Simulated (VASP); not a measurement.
# MgSnN (P-6m2) in VASP: further runs

The runs below take MgSnN through single point, relaxation of cell and atoms, with PBE.

All numbers are computed with VASP 6.6.1; they aren't measurements. Logs are shortened: lines on timing, memory, paths and dates and some standing lists are left out, and cuts for length are marked.

## (1) The cell of the first run

The structure is hexagonal, space group P-6m2 (No. 187). Conventional cell: a = 3.550 Å, b = 3.550 Å, c = 4.818 Å, α = 90.00°, β = 90.00°, γ = 120.00°. Mg (site symmetry -6m2) has 3 N at 2.05 Å within 2.7 Å. Sn (site symmetry -6m2) has 2 N at 2.41 Å and 6 Mg at 3.16 Å within 3.2 Å. Within 2.7 Å of N (site symmetry -6m2) lie 3 Mg at 2.05 Å and 2 Sn at 2.41 Å.

The cell was built from a structure type or drawn by symmetry, and may not be a known phase.

## (2) Single point, PBE

INCAR reads:

```
ALGO = Normal ; EDIFF = 1E-6
ENCUT = 600 ; GGA = PE
GGA_COMPAT = False ; ISIF = 2
ISMEAR = 0 ; LASPH = True
LCHARG = True ; LELF = True
LREAL = False ; LVHAR = True
LWAVE = False ; NBANDS = 18
NELM = 120 ; PREC = Accurate
SIGMA = 0.1
```

KPOINTS reads:

```
k-points
0
Gamma
  18 18 10
```

POSCAR reads:

```
MgSnN
1.0
    3.5502404532      0.0000000000      0.0000000000
   -1.7751202266      3.0745984220      0.0000000000
    0.0000000000      0.0000000000      4.8179758846
Mg Sn N
1 1 1
Direct
    0.0000000000      0.0000000000      0.5000000000
    0.6666666667      0.3333333333      0.0000000000
    0.6666666667      0.3333333333      0.5000000000
```

Potentials or basis: VASP PAW PBE potentials, release 64 (Mg, Sn_d, N).

The run is started by

```
> cat potpaw_PBE.64/Mg/POTCAR potpaw_PBE.64/Sn_d/POTCAR potpaw_PBE.64/N/POTCAR > POTCAR
> mpirun -np 1 vasp_std > vasp.out
```

OUTCAR:

```text
EDIFF = 1E-6
   ENCUT = 600
   GGA = PE
   ISIF = 2
   ISMEAR = 0
   LASPH = True
   LREAL = False
   NELM = 120
   PREC = Accurate

 ion  position               nearest neighbor table
   1  0.000  0.000  0.500-   3 2.05   3 2.05   3 2.05   2 3.16   2 3.16   2 3.16   2 3.16   2 3.16
                             2 3.16
   2  0.667  0.333  0.000-   3 2.41   3 2.41   1 3.16   1 3.16   1 3.16   1 3.16   1 3.16   1 3.16

   3  0.667  0.333  0.500-   1 2.05   1 2.05   1 2.05   2 2.41   2 2.41

  LATTYP: Found a hexagonal cell.
 ALAT       =     3.5502404532
 C/A-ratio  =     1.3570843857

  Lattice vectors:

 A1 = (   3.5502404532,   0.0000000000,   0.0000000000)
 A2 = (  -1.7751202266,   3.0745984220,   0.0000000000)
 A3 = (   0.0000000000,   0.0000000000,   4.8179758846)

Analysis of symmetry for initial positions (statically):
=====================================================================
 Subroutine PRICEL returns:
 Original cell was already a primitive cell.

 Routine SETGRP: Setting up the symmetry group for a
 hexagonal supercell.

 Subroutine GETGRP returns: Found 12 space group operations
 (whereof 12 operations were pure point group operations)
 out of a pool of 24 trial point group operations.

The static configuration has the point symmetry D_3h.

Analysis of symmetry for dynamics (positions and initial velocities):
=====================================================================
 Subroutine PRICEL returns:
 Original cell was already a primitive cell.

 Routine SETGRP: Setting up the symmetry group for a
 hexagonal supercell.

 Subroutine GETGRP returns: Found 12 space group operations
 (whereof 12 operations were pure point group operations)
 out of a pool of 24 trial point group operations.

The dynamic configuration has the point symmetry D_3h.

 Subroutine INISYM returns: Found 12 space group operations
 (whereof 12 operations are pure point group operations),
 and found     1 'primitive' translations

----------------------------------------------------------------------------------------

                                     Primitive cell

  volume of cell :      52.5909

  direct lattice vectors                    reciprocal lattice vectors
[... 85 lines left out ...]
   LSORBIT =      F    spin-orbit coupling
   LASPH  =      T    aspherical Exc in radial PAW
   ENCUT  =  600.0 eV  44.10 Ry    6.64 a.u.   7.09  7.09  9.62*2*pi/ulx,y,z
   NELM   =    120;   NELMIN=  2; NELMDL= -5     # of ELM steps
   EDIFF  = 0.1E-05   stopping-criterion for ELM
   LREAL  =      F    real-space projection
   EDIFFG = 0.1E-04   stopping-criterion for IOM
   NSW    =      0    number of steps for IOM
   IBRION =     -1    ionic relax: 0-MD 1-quasi-New 2-CG
   NFREE  =      0    steps in history (QN), initial steepest desc. (CG)
   ISIF   =      2    stress and relaxation
   ISYM   =      2    0-nonsym 1-usesym 2-fastsym
   POTIM  = 0.5000    time-step for ionic-motion
   TEBEG  =    0.0;   TEEND  =   0.0 temperature during run
   PSTRESS=    0.0 pullay stress
   NELECT =      21.0000    total number of electrons
   NUPDOWN=      -1.0000    fix difference up-down
   EMIN   =  10.00;   EMAX   =-10.00  energy-range for DOS
   EFERMI =   0.00;   METHOD = LEGACY
   ISMEAR =     0;   SIGMA  =   0.10  broadening in eV -4-tet -1-fermi 0-gaus
   EFERMI_NEDOS =   21; number of points for ismear=-14 and -15
   IALGO  =     38    algorithm
   IMIX   =      4    mixing-type and parameters
     AMIX     =   0.40;   BMIX     =  1.00
     AMIX_MAG =   1.60;   BMIX_MAG =  1.00
  volume/ion in A,a.u.               =      17.53       118.30
  Fermi-wavevector in a.u.,A,eV,Ry     =   1.205529  2.278120 19.773350  1.453300
  Thomas-Fermi vector in A             =   2.341223
   LORBIT       =      0    0 simple, 1 ext, 2 COOP (PROOUT), +10 PAW based schemes
   GGA     = PE    functional components
   LHFCALC =     F    Hartree Fock is set to
   AEXX    =    0.0000 exact exchange contribution
   IVDW    =     0    specifies the selected vdW correction
   LEPSILON=     F    determine dielectric tensor
   LRPA    =     F    only Hartree local field effects (RPA)
 non-spin polarized calculation
 Gauss-broadening in eV      SIGMA  =   0.10
  energy-cutoff  :      600.00
  volume of cell :       52.59
 maximum number of plane-waves:      1785
   NGX = 15   NGY = 15   NGZ = 19

 number of electron      21.0000006 magnetization

 Free energy of the ion-electron system (eV)
  ---------------------------------------------------
  ext. energy  EPLUGINS =         0.00000000
  ---------------------------------------------------
  free energy    TOTEN  =       -14.19061263 eV

  energy without entropy =      -14.18579709  energy(sigma->0) =      -14.18820486

 E-fermi :   5.8286     XC(G=0): -10.0220

 val. band max:        5.8254563376   @ k =   0.2778   0.1667   0.0000
 cond. band min:       5.8454157409   @ k =   0.4444   0.1111   0.4000
 fundamental gap:      0.0199594032
 Fermi energy:         5.8285567700

 k-point     1 :       0.0000    0.0000    0.0000
  band No.  band energies     occupation
      1     -15.7370      2.00000
      2     -15.7370      2.00000
      3     -15.7265      2.00000
      4     -15.6492      2.00000
      5     -15.6492      2.00000
      6      -8.3340      2.00000
[... 481 lines left out ...]
      5     -15.6557      2.00000
      6      -7.5919      2.00000
[... 10 lines left out ...]
     17      14.9514      0.00000
     18      16.7463      0.00000

 [... further k-points ...]

------------------------ aborting loop because EDIFF is reached ----------------------------------------

  FORCE on cell =-STRESS in cart. coord.  units (eV):
  Direction    XX          YY          ZZ          XY          YZ          ZX
  --------------------------------------------------------------------------------------
  -------------------------------------------------------------------------------------
  Total       -0.0446159     -0.0446159     -0.0141426      0.0000000      0.0000000      0.0000000
  in kB       -1.3592178     -1.3592178     -0.4308543      0.0000000      0.0000000      0.0000000
  external PRESSURE =      -1.0497633 kB  Pullay stress =       0.0000000 kB

 VOLUME and BASIS-vectors are now :
 -----------------------------------------------------------------------------
  energy-cutoff  :      600.00
  volume of cell :       52.59
      direct lattice vectors                 reciprocal lattice vectors
     3.550240453  0.000000000  0.000000000     0.281671062  0.162622864  0.000000000
    -1.775120227  3.074598422  0.000000000     0.000000000  0.325245727  0.000000000
     0.000000000  0.000000000  4.817975885     0.000000000  0.000000000  0.207556041

 POSITION                                       TOTAL-FORCE (eV/Angst)
 -----------------------------------------------------------------------------------
      0.00000      0.00000      2.40899        -0.000000      0.000000      0.000000
      1.77512      1.02487      0.00000        -0.000000      0.000000      0.000000
      1.77512      1.02487      2.40899         0.000000      0.000000      0.000000
 -----------------------------------------------------------------------------------
    total drift:                               -0.000000      0.000000      0.000000

  FREE ENERGIE OF THE ION-ELECTRON SYSTEM (eV)
  ---------------------------------------------------
  free  energy   TOTEN  =       -14.1906126318 eV

  energy  without entropy=      -14.1857970912  energy(sigma->0) =      -14.18820486
```

OSZICAR:

```text
N       E                     dE             d eps       ncg     rms          rms(c)
DAV:   1     0.160533527096E+03    0.16053E+03   -0.11068E+04  8096   0.159E+03
DAV:   2     0.215234121357E+01   -0.15838E+03   -0.15161E+03  8516   0.396E+02
DAV:   3    -0.171007124014E+02   -0.19253E+02   -0.18956E+02  9534   0.115E+02
DAV:   4    -0.176868007135E+02   -0.58609E+00   -0.58488E+00  9414   0.216E+01
DAV:   5    -0.176981148257E+02   -0.11314E-01   -0.11313E-01  9736   0.314E+00    0.995E+00
DAV:   6    -0.145145978293E+02    0.31835E+01   -0.20167E+01 11106   0.295E+01    0.544E+00
DAV:   7    -0.142170724829E+02    0.29753E+00   -0.23744E+00  8318   0.815E+00    0.225E+00
DAV:   8    -0.141910526304E+02    0.26020E-01   -0.30064E-01  8738   0.331E+00    0.465E-01
DAV:   9    -0.141907461269E+02    0.30650E-03   -0.16108E-02 10636   0.726E-01    0.314E-01
DAV:  10    -0.141909446784E+02   -0.19855E-03   -0.73161E-03  9382   0.591E-01    0.101E-01
DAV:  11    -0.141906083573E+02    0.33632E-03   -0.17608E-03 11410   0.254E-01    0.277E-02
DAV:  12    -0.141906158474E+02   -0.74901E-05   -0.12502E-04  8678   0.802E-02    0.197E-02
DAV:  13    -0.141906138534E+02    0.19940E-05   -0.21921E-05  9540   0.312E-02    0.890E-03
DAV:  14    -0.141906128359E+02    0.10175E-05   -0.39492E-06  7364   0.191E-02    0.376E-03
DAV:  15    -0.141906126318E+02    0.20410E-06   -0.12138E-06  4902   0.674E-03
   1 F= -.14190613E+02 E0= -.14188205E+02  d E =-.481554E-02
```

stdout:

```text
POSCAR found type information on POSCAR MgSnN
 POSCAR found :  3 types and       3 ions
 scaLAPACK will be used
 LDA part: xc-table for (Slater+PW92), standard interpolation
 POSCAR, INCAR and KPOINTS ok, starting setup
 FFT: planning ... GRIDC
 FFT: planning ... GRID_SOFT
 FFT: planning ... GRID
 WAVECAR not read
 entering main loop
```

Wall time 5 min (1 thread of Intel Xeon 8259CL, shared host); peak memory 0.41 GiB.

Results:

* Free energy: -14.1906 eV
* Pressure: -0.1 GPa
* Band gap on the k mesh: zero (an odd number of electrons rules out a gap without spin polarisation)

Stress tensor (GPa, compression positive):
```
-0.14  0.00  0.00
 0.00 -0.14  0.00
 0.00  0.00 -0.04
```

Levels at points of the mesh, in eV from the Fermi level:
| k point | band 6 | band 7 | band 8 | band 9 | band 10 | band 11 | band 12 | band 13 | band 14 | band 15 |
| --- | --- | --- | --- | --- | --- | --- | --- | --- | --- | --- |
| (0.00, 0.00, 0.00) | -14.16 | -7.71 | -5.13 | -1.75 | -1.75 | 4.10 | 4.19 | 6.17 | 6.17 | 8.60 |
| (0.50, 0.00, 0.00) | -13.42 | -5.31 | -4.92 | -4.06 | -2.25 | -1.16 | 3.55 | 3.64 | 4.53 | 6.59 |
| (0.00, 0.00, 0.50) | -13.96 | -9.61 | -1.57 | -1.57 | -0.43 | -0.11 | 5.28 | 5.28 | 6.72 | 8.41 |
| (0.50, 0.00, 0.50) | -13.38 | -7.16 | -4.09 | -3.45 | -1.96 | 0.63 | 2.61 | 2.85 | 5.82 | 6.29 |

Caveat: spin-orbit coupling is left out, which moves the levels of the heavy elements.

(Part 1 of 2 ends here.)
